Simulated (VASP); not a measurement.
# Li (Im-3m) in VASP: a series of runs

Runs on Li. Level: PBE. Tasks: relaxation of cell and atoms, single point.

Everything below comes from runs of VASP 6.6.1. Logs are shortened: lines on timing, memory, paths and dates and some standing lists are left out, and cuts for length are marked.

**1. The cell of the first run**

Symmetry: Im-3m, No. 229, cubic system. Conventional cell: a = 3.433 Å, b = 3.433 Å, c = 3.433 Å, α = 90.00°, β = 90.00°, γ = 90.00°. Li (site symmetry m-3m) has 14 Li at 2.97 to 3.43 Å within 3.9 Å.

**2. Relaxation of cell and atoms, PBE**

Input file INCAR:

```
PREC = Accurate
ENCUT = 750
EDIFF = 1E-7
ISMEAR = -1
SIGMA = 0.05
LREAL = F
LASPH = T
NELM = 120
ALGO = Normal
ISIF = 3
LWAVE = F
LCHARG = F
GGA = PE
IBRION = 2
NSW = 80
EDIFFG = -0.02
GGA_COMPAT = F
NELMIN = 4
```

Input file KPOINTS:

```
regular mesh
0
Gamma
  7 7 7
```

Input file POSCAR:

```
Li
1.0
   -1.7162602626      1.7162602626      1.7162602626
    1.7162602626     -1.7162602626      1.7162602626
    1.7162602626      1.7162602626     -1.7162602626
Li
1
Direct
    0.0000000000      0.0000000000      0.0000000000
```

Potentials or basis: VASP PAW PBE potentials, release 64 (Li_sv).

Command:

```bash
> cat potpaw_PBE.64/Li_sv/POTCAR > POTCAR
> mpirun -np 1 vasp_std > vasp.out
```

OUTCAR:

```text
PREC = Accurate
   ENCUT = 750
   EDIFF = 1E-7
   ISMEAR = -1
   LREAL = F
   LASPH = T
   NELM = 120
   ISIF = 3
   GGA = PE
   IBRION = 2
   NSW = 80
   EDIFFG = -0.02
   NELMIN = 4

 ion  position               nearest neighbor table
   1  0.000  0.000  0.000-

  LATTYP: Found a body centered cubic cell.
 ALAT       =     3.4325205252

  Lattice vectors:

 A1 = (  -1.7162602626,   1.7162602626,   1.7162602626)
 A2 = (   1.7162602626,  -1.7162602626,   1.7162602626)
 A3 = (   1.7162602626,   1.7162602626,  -1.7162602626)

Analysis of symmetry for initial positions (statically):
=====================================================================
 Subroutine PRICEL returns:
 Original cell was already a primitive cell.

 Routine SETGRP: Setting up the symmetry group for a
 body centered cubic supercell.

 Subroutine GETGRP returns: Found 48 space group operations
 (whereof 48 operations were pure point group operations)
 out of a pool of 48 trial point group operations.

The static configuration has the point symmetry O_h .

Analysis of symmetry for dynamics (positions and initial velocities):
=====================================================================
 Subroutine PRICEL returns:
 Original cell was already a primitive cell.

 Routine SETGRP: Setting up the symmetry group for a
 body centered cubic supercell.

 Subroutine GETGRP returns: Found 48 space group operations
 (whereof 48 operations were pure point group operations)
 out of a pool of 48 trial point group operations.

The dynamic configuration has the point symmetry O_h .

 Subroutine INISYM returns: Found 48 space group operations
 (whereof 48 operations are pure point group operations),
 and found     1 'primitive' translations

----------------------------------------------------------------------------------------

                                     Primitive cell

  volume of cell :      20.2213

  direct lattice vectors                    reciprocal lattice vectors
    -1.716260263  1.716260263  1.716260263     0.000000000  0.291331106  0.291331106
     1.716260263 -1.716260263  1.716260263     0.291331106  0.000000000  0.291331106
     1.716260263  1.716260263 -1.716260263     0.291331106  0.291331106  0.000000000

  length of vectors
     2.972649974  2.972649974  2.972649974     0.412004401  0.412004401  0.412004401

  position of ions in fractional coordinates (direct lattice)
     0.000000000  0.000000000  0.000000000

  ion indices of the primitive-cell ions
   primitive index   ion index
                 1           1

----------------------------------------------------------------------------------------

 KPOINTS: regular mesh

Automatic generation of k-mesh.
 Grid dimensions read from file:
 generate k-points for:    7    7    7

 Generating k-lattice:

  Cartesian coordinates                     Fractional coordinates (reciprocal lattice)
     0.000000000  0.041618729  0.041618729     0.142857143  0.000000000  0.000000000
     0.041618729  0.000000000  0.041618729     0.000000000  0.142857143  0.000000000
     0.041618729  0.041618729  0.000000000     0.000000000  0.000000000  0.142857143

  Length of vectors
     0.058857772  0.058857772  0.058857772

  Shift w.r.t. Gamma in fractional coordinates (k-lattice)
     0.000000000  0.000000000  0.000000000

 Subroutine IBZKPT returns following result:
 ===========================================

 Found     20 irreducible k-points:

 Following reciprocal coordinates:
            Coordinates               Weight
  0.000000  0.000000  0.000000      1.000000
  0.142857  0.000000  0.000000     12.000000
  0.285714  0.000000  0.000000     12.000000
  0.428571  0.000000  0.000000     12.000000
  0.142857  0.142857  0.000000     24.000000
  0.285714  0.142857  0.000000     48.000000
  0.428571  0.142857 -0.000000     24.000000
  0.285714  0.285714  0.000000     24.000000
  0.142857  0.142857  0.142857      8.000000
  0.285714  0.142857  0.142857     24.000000
 -0.142857  0.142857  0.142857      6.000000
  0.285714  0.285714  0.142857      8.000000
 -0.285714  0.285714  0.142857     24.000000
 -0.428571  0.428571  0.142857     24.000000
 -0.285714  0.428571  0.142857     24.000000
 -0.428571 -0.428571  0.142857     24.000000
 -0.285714  0.285714  0.285714      6.000000
 -0.428571  0.428571  0.285714     24.000000
 -0.428571 -0.428571  0.285714      8.000000
 -0.428571  0.428571  0.428571      6.000000
   k-points           NKPTS =     20   k-points in BZ     NKDIM =     20   number of bands    NBANDS=      5
   number of dos      NEDOS =    301   number of ions     NIONS =      1
   total plane-waves  NPLWV =  21952
   dimension x,y,z NGX =    28 NGY =   28 NGZ =   28
   dimension x,y,z NGXF=    56 NGYF=   56 NGZF=   56
   ions per type =               1
   NGX,Y,Z   is equivalent  to a cutoff of  15.66, 15.66, 15.66 a.u.
   NGXF,Y,Z  is equivalent  to a cutoff of  31.32, 31.32, 31.32 a.u.
 SYSTEM =  unknown system
   PREC   = accura    normal or accurate (medium, high low for compatibility)
   ISTART =      0    job   : 0-new  1-cont  2-samecut
   ICHARG =      2    charge: 1-file 2-atom 10-const
   ISPIN  =      1    spin polarized calculation?
   LNONCOLLINEAR =      F non collinear calculations
   LSORBIT =      F    spin-orbit coupling
   LASPH  =      T    aspherical Exc in radial PAW
   ENCUT  =  750.0 eV  55.12 Ry    7.42 a.u.   6.64  6.64  6.64*2*pi/ulx,y,z
   NELM   =    120;   NELMIN=  4; NELMDL= -5     # of ELM steps
   EDIFF  = 0.1E-06   stopping-criterion for ELM
   LREAL  =      F    real-space projection
   EDIFFG = -.2E-01   stopping-criterion for IOM
   NSW    =     80    number of steps for IOM
   IBRION =      2    ionic relax: 0-MD 1-quasi-New 2-CG
   NFREE  =      1    steps in history (QN), initial steepest desc. (CG)
   ISIF   =      3    stress and relaxation
   ISYM   =      2    0-nonsym 1-usesym 2-fastsym
   POTIM  = 0.5000    time-step for ionic-motion
   TEBEG  =    0.0;   TEEND  =   0.0 temperature during run
   PSTRESS=    0.0 pullay stress
   NELECT =       3.0000    total number of electrons
   NUPDOWN=      -1.0000    fix difference up-down
   EMIN   =  10.00;   EMAX   =-10.00  energy-range for DOS
   EFERMI =   0.00;   METHOD = LEGACY
   ISMEAR =    -1;   SIGMA  =   0.05  broadening in eV -4-tet -1-fermi 0-gaus
   EFERMI_NEDOS =   21; number of points for ismear=-14 and -15
   IALGO  =     38    algorithm
   IMIX   =      4    mixing-type and parameters
     AMIX     =   0.40;   BMIX     =  1.00
     AMIX_MAG =   1.60;   BMIX_MAG =  1.00
  volume/ion in A,a.u.               =      20.22       136.46
  Fermi-wavevector in a.u.,A,eV,Ry     =   0.866653  1.637737 10.219174  0.751088
  Thomas-Fermi vector in A             =   1.985074
   LORBIT       =      0    0 simple, 1 ext, 2 COOP (PROOUT), +10 PAW based schemes
   GGA     = PE    functional components
   LHFCALC =     F    Hartree Fock is set to
   AEXX    =    0.0000 exact exchange contribution
   IVDW    =     0    specifies the selected vdW correction
   LEPSILON=     F    determine dielectric tensor
   LRPA    =     F    only Hartree local field effects (RPA)
 conjugate gradient relaxation of ions
 non-spin polarized calculation
  energy-cutoff  :      750.00
  volume of cell :       20.22
 maximum number of plane-waves:       959
   NGX = 13   NGY = 13   NGZ = 13

 number of electron       3.0000004 magnetization

 Free energy of the ion-electron system (eV)
  ---------------------------------------------------
  ext. energy  EPLUGINS =         0.00000000
  ---------------------------------------------------
  free energy    TOTEN  =        -1.90850684 eV

  energy without entropy =       -1.90366727  energy(sigma->0) =       -1.90608706

 E-fermi :   0.6331     XC(G=0):  -7.0501

 val. band max:        0.5785772814   @ k =  -0.2857   0.4286   0.1429
 cond. band min:       0.8177470836   @ k =  -0.4286   0.4286   0.1429
 fundamental gap:      0.2391698022
 Fermi energy:         0.6331112310

 k-point     1 :       0.0000    0.0000    0.0000
  band No.  band energies     occupation
      1     -45.8856      2.00000
      2      -2.9439      2.00000
      3      15.2621      0.00000
      4      15.2621      0.00000
      5      15.2621      0.00000

 k-point     2 :       0.1429    0.0000    0.0000
  band No.  band energies     occupation
      1     -45.8819      2.00000
      2      -2.5557      2.00000
      3      12.7534      0.00000
      4      13.8287      0.00000
      5      14.6236      0.00000

 k-point     3 :       0.2857    0.0000    0.0000
  band No.  band energies     occupation
      1     -45.8736      2.00000
      2      -1.3972      2.00000
      3       8.2479      0.00000
      4      12.0767      0.00000
      5      13.3870      0.00000

 k-point     4 :       0.4286    0.0000    0.0000
  band No.  band energies     occupation
      1     -45.8670      2.00000
      2       0.3546      1.99241
      3       4.6434      0.00000
      4      11.1317      0.00000
      5      12.5923      0.00000

 k-point     5 :       0.1429    0.1429    0.0000
  band No.  band energies     occupation
      1     -45.8759      2.00000
      2      -1.7786      2.00000
      3      10.2801      0.00000
      4      11.0966      0.00000
      5      13.0242      0.00000

 k-point     6 :       0.2857    0.1429    0.0000
  band No.  band energies     occupation
      1     -45.8684      2.00000
      2      -0.2475      2.00000
      3       6.3416      0.00000
      4       9.5695      0.00000
      5      11.8707      0.00000

 k-point     7 :       0.4286    0.1429   -0.0000
  band No.  band energies     occupation
      1     -45.8651      2.00000
      2       1.2604      0.00001
      3       3.9246      0.00000
      4       9.1050      0.00000
      5      11.4558      0.00000

 k-point     8 :       0.2857    0.2857    0.0000
  band No.  band energies     occupation
      1     -45.8643      2.00000
      2       1.6215      0.00000
      3       4.3232      0.00000
      4       7.1681      0.00000
      5      11.3328      0.00000

 k-point     9 :       0.1429    0.1429    0.1429
  band No.  band energies     occupation
      1     -45.8702      2.00000
      2      -0.6153      2.00000
      3       8.3754      0.00000
      4       8.3754      0.00000
      5      10.4512      0.00000

 k-point    10 :       0.2857    0.1429    0.1429
  band No.  band energies     occupation
      1     -45.8657      2.00000
      2       1.2440      0.00001
      3       4.8463      0.00000
      4       7.3870      0.00000
      5       9.7548      0.00000

 k-point    11 :      -0.1429    0.1429    0.1429
  band No.  band energies     occupation
      1     -45.8784      2.00000
      2      -2.1635      2.00000
      3      12.1483      0.00000
      4      12.1483      0.00000
      5      14.0882      0.00000

 k-point    12 :       0.2857    0.2857    0.1429
  band No.  band energies     occupation
      1     -45.8645      2.00000
      2       3.3133      0.00000
      3       3.3133      0.00000
      4       5.6842      0.00000
      5       9.3642      0.00000

 k-point    13 :      -0.2857    0.2857    0.1429
  band No.  band energies     occupation
      1     -45.8706      2.00000
      2      -0.9883      2.00000
      3       8.4363      0.00000
      4      10.2899      0.00000
      5      13.1745      0.00000

 k-point    14 :      -0.4286    0.4286    0.1429
  band No.  band energies     occupation
      1     -45.8644      2.00000
      2       0.8177      0.04860
      3       4.8630      0.00000
      4       9.3124      0.00000
      5      12.4846      0.00000

 k-point    15 :      -0.2857    0.4286    0.1429
  band No.  band energies     occupation
      1     -45.8641      2.00000
      2       0.5786      1.49702
      3       6.2982      0.00000
      4       7.9892      0.00000
      5      13.4276      0.00000

 k-point    16 :      -0.4286   -0.4286    0.1429
  band No.  band energies     occupation
      1     -45.8611      2.00000
      2       2.2755      0.00000
      3       4.0614      0.00000
      4       7.3005      0.00000
      5      13.1560      0.00000

 k-point    17 :      -0.2857    0.2857    0.2857
  band No.  band energies     occupation
      1     -45.8640      2.00000
      2       0.2348      1.99931
      3       8.3927      0.00000
      4       8.3927      0.00000
      5      10.7590      0.00000

 k-point    18 :      -0.4286    0.4286    0.2857
  band No.  band energies     occupation
      1     -45.8586      2.00000
      2       2.1787      0.00000
      3       5.6088      0.00000
      4       7.4037      0.00000
      5      10.9988      0.00000

 k-point    19 :      -0.4286   -0.4286    0.2857
  band No.  band energies     occupation
      1     -45.8562      2.00000
      2       4.2659      0.00000
      3       4.2659      0.00000
      4       6.4272      0.00000
      5      11.8442      0.00000

 k-point    20 :      -0.4286    0.4286    0.4286
  band No.  band energies     occupation
      1     -45.8540      2.00000
      2       4.3023      0.00000
      3       6.4111      0.00000
      4       6.4111      0.00000
      5       8.6764      0.00000

------------------------ aborting loop because EDIFF is reached ----------------------------------------

  FORCE on cell =-STRESS in cart. coord.  units (eV):
  Direction    XX          YY          ZZ          XY          YZ          ZX
  --------------------------------------------------------------------------------------
  -------------------------------------------------------------------------------------
  Total       -0.0105925     -0.0105925     -0.0105925      0.0000000     -0.0000000      0.0000000
  in kB       -0.8392671     -0.8392671     -0.8392671      0.0000000     -0.0000000      0.0000000
  external PRESSURE =      -0.8392671 kB  Pullay stress =       0.0000000 kB

 VOLUME and BASIS-vectors are now :
 -----------------------------------------------------------------------------
  energy-cutoff  :      750.00
  volume of cell :       20.22
      direct lattice vectors                 reciprocal lattice vectors
    -1.716260263  1.716260263  1.716260263     0.000000000  0.291331106  0.291331106
     1.716260263 -1.716260263  1.716260263     0.291331106  0.000000000  0.291331106
     1.716260263  1.716260263 -1.716260263     0.291331106  0.291331106  0.000000000

 POSITION                                       TOTAL-FORCE (eV/Angst)
 -----------------------------------------------------------------------------------
      0.00000      0.00000      0.00000        -0.000000     -0.000000     -0.000000
 -----------------------------------------------------------------------------------
    total drift:                               -0.000000     -0.000000     -0.000000

  FREE ENERGIE OF THE ION-ELECTRON SYSTEM (eV)
  ---------------------------------------------------
  free  energy   TOTEN  =        -1.9085068436 eV

  energy  without entropy=       -1.9036672697  energy(sigma->0) =       -1.90608706

 reached required accuracy - stopping structural energy minimisation
```

It took 4.2 s on 1 thread of Intel Xeon 8481C, shared host; peak memory 0.14 GiB.

Results:

* Free energy: -1.9085 eV
* Pressure after relaxing: -0.1 GPa
* Band gap on the k mesh: zero (an odd number of electrons rules out a gap without spin polarisation)

Final structure:
```yaml
crystal:
  lattice:
    - [-1.71626, 1.71626, 1.71626]
    - [1.71626, -1.71626, 1.71626]
    - [1.71626, 1.71626, -1.71626]
  atoms:
    - { symbol: Li, position: [0.00000, 0.00000, 0.00000] }
```

Caveat: the k points lie up to 0.37 Å⁻¹ apart in the final cell, too coarse for converged energies and pressures of a metal.

**3. Single point, PBE**

Input file INCAR:

```
ALGO = Normal
EDIFF = 1E-6
ENCUT = 750
GGA = PE
GGA_COMPAT = False
ISIF = 2
ISMEAR = -1
LASPH = True
LCHARG = True
LELF = True
LREAL = False
LVHAR = True
LWAVE = False
NBANDS = 8
NELM = 120
PREC = Accurate
SIGMA = 0.05
```

Input file KPOINTS:

```
k-points
0
Gamma
  7 7 7
```

POSCAR is that of step 2.

Potentials or basis: VASP PAW PBE potentials, release 64 (Li_sv).

Command:

```bash
> cat potpaw_PBE.64/Li_sv/POTCAR > POTCAR
> mpirun -np 1 vasp_std > vasp.out
```

It took 4.4 s on 1 thread of Intel Xeon 8481C, shared host; peak memory 0.14 GiB.

It converged, with:

| Property | Result |
| --- | --- |
| Free energy | -1.9085 eV |
| Pressure | -0.1 GPa |
| Band gap on the k mesh | zero (an odd number of electrons rules out a gap without spin polarisation) |

Levels at points of the mesh, in eV from the Fermi level:
```
           k point  band 1  band 2  band 3  band 4  band 5
(0.00, 0.00, 0.00)  -46.52   -3.58   14.63   14.63   14.63
```

Caveat: the k points lie up to 0.37 Å⁻¹ apart, too coarse for converged energies and pressures of a metal.

The gap in the log of VASP goes by the Fermi energy; the results here count the filled bands.